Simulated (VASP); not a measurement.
# Ge (Imma) in VASP: notebook, part 2 of 2

VASP 6.6.1. The steps go on from the part before.

### 3 Single point, PBE

This run uses another cell than the first one, of 22.10 Å³/atom.

Input file INCAR:

```
PREC = Accurate
ENCUT = 500
EDIFF = 1E-6
ISMEAR = 0
SIGMA = 0.1
LREAL = False
LASPH = True
NELM = 120
ALGO = Normal
ISIF = 2
LWAVE = False
LCHARG = False
GGA = PE
NBANDS = 36
GGA_COMPAT = False
```

Input file KPOINTS:

```
Automatic mesh
0
Gamma
  12 8 10
```

Input file POSCAR:

```
Ge
1.0
    3.8492408839      0.0000000000      0.0000000000
    0.0000000000      5.4436486860      0.0000000000
    0.0000000000      0.0000000000      4.2196071087
Ge
4
Direct
    0.0000000000     -0.0080478620      0.0000000000
    0.5000000000      0.2580478620      0.0000000000
    0.5000000000      0.4919521380      0.5000000000
    0.0000000000      0.7580478620      0.5000000000
```

Potentials or basis: VASP PAW PBE potentials, release 64 (Ge_d).

On the command line:

```bash
cat potpaw_PBE.64/Ge_d/POTCAR > POTCAR
mpirun -np 1 vasp_std > vasp.out
```

It took 6 min on 1 thread of Oxide Virtual Turin-like, shared host; peak memory 0.47 GiB.

Results (log left out):

```yaml
Free_energy: -17.8014 eV
Pressure: 5.4 GPa
Largest_force: 0.006 eV/Å
Band_gap_on_the_k_mesh: zero (bands 28 and 29 overlap by 0.64 eV)
```

Forces in eV/Å, atoms in the order of the input:
```
Ge   0.000  0.006  0.000
Ge   0.000 -0.006  0.000
Ge   0.000  0.006  0.000
Ge   0.000 -0.006  0.000
```

Stress tensor (GPa, compression positive):
```
 9.53  0.00  0.00
 0.00  6.90  0.00
 0.00  0.00 -0.19
```

Levels at points of the mesh, in eV from the Fermi level:
```tsv
k point	band 25	band 26	band 27	band 28	band 29	band 30	band 31	band 32
(0.00, 0.00, 0.00)	-2.68	-0.43	-0.18	-0.02	0.22	0.43	1.35	2.39
(0.50, 0.00, 0.00)	-3.65	-3.65	-2.04	-2.04	1.22	1.22	4.83	4.83
(0.00, 0.50, 0.00)	-2.66	-2.66	-1.60	-1.60	0.73	0.73	3.10	3.10
(0.50, 0.50, 0.00)	-1.91	-1.91	-1.28	-1.28	-0.29	-0.29	3.44	3.44
(0.00, 0.00, 0.50)	-3.80	-3.80	-1.22	-1.22	2.54	2.54	5.18	5.18
(0.50, 0.00, 0.50)	-2.94	-2.94	-2.94	-2.94	0.92	0.92	0.92	0.92
(0.00, 0.50, 0.50)	-1.09	-1.09	-1.06	-1.06	0.85	0.85	4.02	4.02
(0.50, 0.50, 0.50)	-3.93	-3.93	-3.93	-3.93	4.81	4.81	4.81	4.81
```

Caveat: the stress differs along the axes, from -0 to 10 GPa; semilocal functionals underestimate gaps, and a narrow one can read as zero.

### 4 Single point, PBE

Input file INCAR:

```
SYSTEM = Ge
  ALGO = Normal
  EDIFF = 1E-6
  ENCUT = 500
  GGA = PE
  GGA_COMPAT = .FALSE.
  ISIF = 2
  ISMEAR = 0
  LASPH = .TRUE.
  LCHARG = .TRUE.
  LELF = .TRUE.
  LREAL = .FALSE.
  LVHAR = .TRUE.
  LWAVE = .FALSE.
  NBANDS = 36
  NELM = 120
  PREC = Accurate
  SIGMA = 0.1
```

Input file KPOINTS:

```
k-points
0
G
  12 8 10
  0 0 0
```

Input file POSCAR:

```
Ge
1.0
    3.8492408839      0.0000000000      0.0000000000
    0.0000000000      5.4436486860      0.0000000000
    0.0000000000      0.0000000000      4.2632841469
Ge
4
Direct
    0.0000000000      0.0000000000      0.0000000000
    0.5000000000      0.2500000000      0.0000000000
    0.5000000000      0.5000000000      0.5000042000
    0.0000000000      0.7500000000      0.5000042000
```

Potentials or basis: VASP PAW PBE potentials, release 64 (Ge_d).

On the command line:

```bash
cat potpaw_PBE.64/Ge_d/POTCAR > POTCAR
mpirun -np 1 vasp_std > vasp.out
```

OUTCAR:

```text
SYSTEM = Ge
   EDIFF = 1E-6
   ENCUT = 500
   GGA = PE
   ISIF = 2
   ISMEAR = 0
   LASPH = .TRUE.
   LREAL = .FALSE.
   NELM = 120
   PREC = Accurate

 ion  position               nearest neighbor table
   1  0.000  0.000  0.000-   2 2.36   2 2.36   4 2.53   4 2.53
   2  0.500  0.250  0.000-   1 2.36   1 2.36   3 2.53   3 2.53
   3  0.500  0.500  0.500-   4 2.36   4 2.36   2 2.53   2 2.53
   4  0.000  0.750  0.500-   3 2.36   3 2.36   1 2.53   1 2.53

  LATTYP: Found a simple orthorhombic cell.
[... 1152 lines left out ...]
     35      10.5309      0.00000
     36      11.1040      0.00000

 [... further k-points ...]
[... 5 lines left out ...]
  --------------------------------------------------------------------------------------
  -------------------------------------------------------------------------------------
  Total        7.6363304      4.1645337     -2.3681054      0.0000000      0.0000000      0.0000000
  in kB      136.9575050     74.6908673    -42.4719445      0.0000000      0.0000000      0.0000000
  external PRESSURE =      56.3921426 kB  Pullay stress =       0.0000000 kB

 VOLUME and BASIS-vectors are now :
 -----------------------------------------------------------------------------
  energy-cutoff  :      500.00
  volume of cell :       89.33
      direct lattice vectors                 reciprocal lattice vectors
     3.849240884  0.000000000  0.000000000     0.259791484  0.000000000  0.000000000
     0.000000000  5.443648686  0.000000000     0.000000000  0.183700319  0.000000000
     0.000000000  0.000000000  4.263284147     0.000000000  0.000000000  0.234560955

 POSITION                                       TOTAL-FORCE (eV/Angst)
 -----------------------------------------------------------------------------------
      0.00000      0.00000      0.00000         0.000000     -1.028071      0.000000
      1.92462      1.36091      0.00000        -0.000000      1.028071      0.000000
      1.92462      2.72182      2.13166        -0.000000     -1.028071      0.000000
      0.00000      4.08274      2.13166        -0.000000      1.028071      0.000000
 -----------------------------------------------------------------------------------
    total drift:                                0.000000     -0.000000     -0.019625

  FREE ENERGIE OF THE ION-ELECTRON SYSTEM (eV)
  ---------------------------------------------------
  free  energy   TOTEN  =       -17.6996535570 eV

  energy  without entropy=      -17.6984501862  energy(sigma->0) =      -17.69905187
```

stdout:

```text
POSCAR found type information on POSCAR Ge
 POSCAR found :  1 types and       4 ions
 scaLAPACK will be used
 LDA part: xc-table for (Slater+PW92), standard interpolation
 POSCAR, INCAR and KPOINTS ok, starting setup
 FFT: planning ... GRIDC
 FFT: planning ... GRID_SOFT
 FFT: planning ... GRID
 WAVECAR not read
 entering main loop
```

It took 6.3 min on 1 thread of Oxide Virtual Turin-like, shared host; peak memory 0.48 GiB.

What came out:

* Free energy: -17.6997 eV
* Pressure: 5.6 GPa
* Largest force: 1.028 eV/Å
* Band gap on the k mesh: zero (bands 28 and 29 overlap by 0.27 eV)

Forces on the atoms (eV/Å):
```
Ge   0.000 -1.028  0.000
Ge   0.000  1.028  0.000
Ge   0.000 -1.028  0.000
Ge   0.000  1.028  0.000
```

Levels at points of the mesh, in eV from the Fermi level:
```tsv
k point	band 26	band 27	band 28	band 29	band 30	band 31
(0.00, 0.00, 0.00)	-0.10	-0.04	0.00	0.05	0.23	1.16
(0.50, 0.00, 0.00)	-3.57	-1.85	-1.85	1.36	1.36	4.48
(0.00, 0.50, 0.00)	-2.55	-1.75	-1.75	0.85	0.85	3.01
(0.50, 0.50, 0.00)	-1.70	-1.47	-1.47	-0.22	-0.22	3.14
(0.00, 0.00, 0.50)	-3.76	-1.45	-1.45	2.33	2.33	5.49
(0.50, 0.00, 0.50)	-2.90	-2.90	-2.90	0.95	0.95	0.95
(0.00, 0.50, 0.50)	-1.34	-0.81	-0.81	0.73	0.73	3.65
(0.50, 0.50, 0.50)	-3.87	-3.87	-3.87	4.75	4.75	4.75
```

Caveat: the stress differs along the axes, from -4 to 14 GPa; semilocal functionals underestimate gaps, and a narrow one can read as zero; forces of over 1 eV/Å act on the atoms, so gaps and moduli don't describe the material at rest.

### 5 Overview

```csv
cell,k mesh,gap on the mesh (eV),pressure (GPa),largest force (eV/Å)
"a = 3.849, b = 5.444, c = 4.263 Å, 4 atoms, atomic positions A",6 × 4 × 4,none,5.8,1.10
"a = 3.849, b = 5.444, c = 4.220 Å, 4 atoms, atomic positions B",12 × 8 × 10,none,5.4,0.01
"a = 3.849, b = 5.444, c = 4.263 Å, 4 atoms, atomic positions A",12 × 8 × 10,none,5.6,1.03
```

Alike in all rows: task single point; level PBE; potentials or basis VASP PAW PBE potentials, release 64 (Ge_d); no spin polarisation; cutoff (eV) 500; smearing gaussian 0.1 eV.

Caveats: some runs use coarse meshes; semilocal functionals underestimate gaps, and a narrow one can read as zero; forces of over 1 eV/Å act on the atoms, so gaps and moduli don't describe the material at rest (at least some runs); the stress differs along the axes, from -0 to 10 GPa (at least some runs); the stress differs along the axes, from -4 to 14 GPa (at least some runs).

Total energies depend on the potentials used, so only differences within one code and one set of settings carry meaning.
